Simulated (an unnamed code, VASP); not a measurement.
**WS2: VASP beside the unnamed code**

Contents of INCAR:

```
PREC = Accurate
ENCUT = 520
EDIFF = 1E-7
ISMEAR = 0
SIGMA = 0.02
LREAL = False
LASPH = True
NELM = 60
ALGO = Normal
ISIF = 2
LWAVE = False
LCHARG = False
GGA = PS
NBANDS = 49
```

File KPOINTS:

```
Automatic mesh
0
Gamma
  12 12 2
```

The input POSCAR:

```
WS2
1.0
    3.1472785915      0.0000000000      0.0000000000
   -1.5736392957      2.7256232130      0.0000000000
    0.0000000000      0.0000000000     19.1549488428
W S
3 6
Direct
    0.6666666667      0.3333333333      0.3326615702
    0.3333333333      0.6666666667      0.6659949035
    0.0000000000      0.0000000000      0.9993282369
    0.3333333333      0.6666666667      0.2508537506
    0.6666666667      0.3333333333      0.0811180125
    0.0000000000      0.0000000000      0.5841870840
    0.3333333333      0.6666666667      0.4144513458
    0.6666666667      0.3333333333      0.9175204173
    0.0000000000      0.0000000000      0.7477846792
```

Input for the unnamed code:

```yaml
crystal:
  lattice:
    - [3.1472785915, 0.0, 0.0]
    - [-1.5736392957, 2.725623213, 0.0]
    - [0.0, 0.0, 19.1549488428]
  atoms:
    - { symbol: W, position: [0.6666666667, 0.3333333333, 0.3326615702] }
    - { symbol: W, position: [0.3333333333, 0.6666666667, 0.6659949035] }
    - { symbol: W, position: [0.0, 0.0, 0.9993282369] }
    - { symbol: S, position: [0.3333333333, 0.6666666667, 0.2508537506] }
    - { symbol: S, position: [0.6666666667, 0.3333333333, 0.0811180125] }
    - { symbol: S, position: [0.0, 0.0, 0.584187084] }
    - { symbol: S, position: [0.3333333333, 0.6666666667, 0.4144513458] }
    - { symbol: S, position: [0.6666666667, 0.3333333333, 0.9175204173] }
    - { symbol: S, position: [0.0, 0.0, 0.7477846792] }
basis:
  ecutwfc: 420
kpoints:
  mp_grid: { grid: [12, 12, 2] }
hamiltonian:
  xc: pbesol
scf:
  occupations: { method: gaussian, width: 0.02 }
output:
  forces: true
  stress: true
  eigenvalues: true
  write_density: true
  write_potential: true
  elf: true
  volumetric_format: npy
```

Alike in both runs: task single point; functional PBEsol; k mesh 12 × 12 × 2; occupations gaussian, width 0.02 eV; no spin polarisation.

|  | VASP | unnamed code |
| --- | --- | --- |
| version | VASP 6.6.1 | unnamed code |
| potentials or method | VASP PAW PBE potentials, release 64 (W_sv, S) | scalar-relativistic, plane waves, PAW |
| plane-wave cutoff (eV) | 520 | 420 |
| valence electrons in the cell | 78 | 78 |

VASP gave:

```
gap on the k mesh at the Fermi level (eV) : 1.17
least direct gap on the mesh (eV)         : 1.94
pressure (GPa)                            : 0.1
rms of the force components (eV/Å)        : 0.010
```

**Question.** Estimate the unnamed code's values.

**Answer.** gap on the k mesh at the Fermi level (eV): 1.16; least direct gap on the mesh (eV): 1.93; pressure (GPa): 0.0; rms of the force components (eV/Å): 0.000.

VASP's potentials were made for PBE, not for PBEsol. Atom by atom the forces differ by 0.010 eV/Å (rms over components).

Neither program's run includes spin-orbit coupling.

How long it took:

- unnamed code: 14 s of wall time on 1 thread of an Intel Xeon 6975P-C (Granite Rapids), started by `dft run input.yaml --threads 1 --pin off --max-ram 2560MiB --backend cpu --events-out ev --progress --plain --runs-dir out`.

Each run was timed once on a shared host, so it is rough. A time includes anything else that the run computed. The unnamed code was a development build. These times show the scale of the cost.
